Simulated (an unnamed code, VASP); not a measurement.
## Si8H5O3 in VASP and in the unnamed code

The input INCAR:

```
SYSTEM = Si8H5O3
PREC     = Accurate       ! precision mode
ENCUT    = 520            ! plane-wave cutoff, eV
EDIFF    = 1E-6           ! SCF threshold, eV
ISMEAR   = 0              ! smearing method
SIGMA    = 0.05           ! smearing width, eV
LREAL    = Auto         
LASPH    = .TRUE.         ! aspherical terms in the spheres
NELM     = 80             ! most SCF steps
ALGO     = Normal         ! electronic algorithm
ISIF     = 2              ! what is computed and relaxed
LWAVE    = .FALSE.        ! write WAVECAR
LCHARG   = .FALSE.        ! write CHGCAR
LDIPOL   = .TRUE.       
IDIPOL   = 3            
DIPOL    = 0.5 0.5 0.477
GGA      = PE             ! functional
IVDW     = 12             ! dispersion correction
NBANDS   = 77             ! bands
```

Contents of KPOINTS:

```
regular mesh
0
G
  3 3 1
  0 0 0
```

POSCAR

```
Si8H5O3
1.0
    7.6671877233      0.0000000000      0.0000000000
   -3.8335938617      6.6399793440      0.0000000000
    0.0000000000      0.0000000000     26.3340384587
Si H O
16 10 6
Direct
    0.6666666667      0.3333333333      0.3584714139
    0.6666666667      0.8333333333      0.3584714139
    0.1666666667      0.3333333333      0.3584714139
    0.1666666667      0.8333333333      0.3584714139
    0.5000000000      0.5000000000      0.3881869120
    0.5000000000      0.0000000000      0.3881869120
    0.0000000000      0.5000000000      0.3881869120
    0.0000000000      0.0000000000      0.3881869120
    0.0025430686      0.4960339519      0.4751602262
   -0.0008303747     -0.0056329128      0.4781769897
    0.5033690346      0.4995804674      0.4784237488
    0.5005809626      0.0000616455      0.4773449720
    0.8395502718      0.6585418671      0.5076552243
    0.8355452533      0.1662523595      0.5061204483
    0.3322632889      0.6651680352      0.5059232697
    0.3331317417      0.1647701336      0.5075691304
    0.6653514983      0.3336342776      0.3014211010
    0.6661719087      0.8331931186      0.3014090201
    0.1688667030      0.3309264631      0.3014234071
    0.1665171389      0.8342554485      0.3014209472
    0.7877964797      0.6701517015      0.5933621087
    0.8254364426      0.2902965243      0.5831653888
    0.2181082020      0.6896900398      0.5838641204
    0.2669371321      0.1974940118      0.5905943345
    0.7694383950      1.0003657577      0.6217411531
    0.5101324854      0.6933849837      0.6108642527
    0.8669652325      0.6325653748      0.5696793733
    0.8481302610      0.1835010798      0.5704678930
    0.3157147861      0.6552501916      0.5703894939
    0.3437607961      0.1517277417      0.5710085466
    0.7180182904      0.9084957398      0.6513571999
    0.6349720922      0.7116777753      0.6273711835
```

Input for the unnamed code:

```yaml
crystal:
  lattice:
    - [7.6671877233, 0.0, 0.0]
    - [-3.8335938617, 6.639979344, 0.0]
    - [0.0, 0.0, 26.3340384587]
  atoms:
    - { symbol: Si, position: [0.6666666667, 0.3333333333, 0.3584714139] }
    - { symbol: Si, position: [0.6666666667, 0.8333333333, 0.3584714139] }
    - { symbol: Si, position: [0.1666666667, 0.3333333333, 0.3584714139] }
    - { symbol: Si, position: [0.1666666667, 0.8333333333, 0.3584714139] }
    - { symbol: Si, position: [0.5, 0.5, 0.388186912] }
    - { symbol: Si, position: [0.5, 0.0, 0.388186912] }
    - { symbol: Si, position: [0.0, 0.5, 0.388186912] }
    - { symbol: Si, position: [0.0, 0.0, 0.388186912] }
    - { symbol: Si, position: [0.0025430686, 0.4960339519, 0.4751602262] }
    - { symbol: Si, position: [-0.0008303747, -0.0056329128, 0.4781769897] }
    - { symbol: Si, position: [0.5033690346, 0.4995804674, 0.4784237488] }
    - { symbol: Si, position: [0.5005809626, 6.16455e-05, 0.477344972] }
    - { symbol: Si, position: [0.8395502718, 0.6585418671, 0.5076552243] }
    - { symbol: Si, position: [0.8355452533, 0.1662523595, 0.5061204483] }
    - { symbol: Si, position: [0.3322632889, 0.6651680352, 0.5059232697] }
    - { symbol: Si, position: [0.3331317417, 0.1647701336, 0.5075691304] }
    - { symbol: H, position: [0.6653514983, 0.3336342776, 0.301421101] }
    - { symbol: H, position: [0.6661719087, 0.8331931186, 0.3014090201] }
    - { symbol: H, position: [0.168866703, 0.3309264631, 0.3014234071] }
    - { symbol: H, position: [0.1665171389, 0.8342554485, 0.3014209472] }
    - { symbol: O, position: [0.8669652325, 0.6325653748, 0.5696793733] }
    - { symbol: O, position: [0.848130261, 0.1835010798, 0.570467893] }
    - { symbol: O, position: [0.3157147861, 0.6552501916, 0.5703894939] }
    - { symbol: O, position: [0.3437607961, 0.1517277417, 0.5710085466] }
    - { symbol: H, position: [0.7877964797, 0.6701517015, 0.5933621087] }
    - { symbol: H, position: [0.8254364426, 0.2902965243, 0.5831653888] }
    - { symbol: H, position: [0.218108202, 0.6896900398, 0.5838641204] }
    - { symbol: H, position: [0.2669371321, 0.1974940118, 0.5905943345] }
    - { symbol: O, position: [0.7180182904, 0.9084957398, 0.6513571999] }
    - { symbol: O, position: [0.6349720922, 0.7116777753, 0.6273711835] }
    - { symbol: H, position: [0.769438395, 1.0003657577, 0.6217411531] }
    - { symbol: H, position: [0.5101324854, 0.6933849837, 0.6108642527] }
basis:
  ecutwfc: 420
kpoints:
  mp_grid: { grid: [3, 3, 1] }
hamiltonian:
  xc: pbe
  dispersion: d3bj
scf:
  occupations: { method: gaussian, width: 0.05 }
output:
  forces: true
  eigenvalues: true
  write_density: true
  volumetric_format: npy
efield:
  axis: 3
  dipole_correction: true
  ramp_width: 0.04
```

Alike in both runs: task single point; functional PBE; dispersion D3(BJ); k mesh 3 × 3 × 1; occupations gaussian, width 0.05 eV; no spin polarisation.

|  | VASP | unnamed code |
| --- | --- | --- |
| version | VASP 6.6.1 | unnamed code |
| potentials or method | VASP PAW PBE potentials, release 64 (Si, H, O) | scalar-relativistic, plane waves, PAW |
| plane-wave cutoff (eV) | 520 | 420 |
| valence electrons in the cell | 110 | 110 |

```csv
,VASP,unnamed code,unnamed code less VASP
gap on the k mesh at the Fermi level (eV),1.12,1.12,-0.002
least direct gap on the mesh (eV),1.12,1.12,-0.002
rms of the force components (eV/Å),0.086,0.077,-0.0097
```

Time and hardware:

- unnamed code: 11 s of wall time on 4 threads of an AMD EPYC 9R45 (Zen 5), started by `dft run input.yaml --threads 4 --pin off --max-ram 10240MiB --backend cpu --events-out ev --progress --plain --runs-dir out`.

Each time is that of a single run on a shared host, so it is rough. A run may also have computed things that aren't shown. The unnamed code was a development build. These times show the scale of the cost.
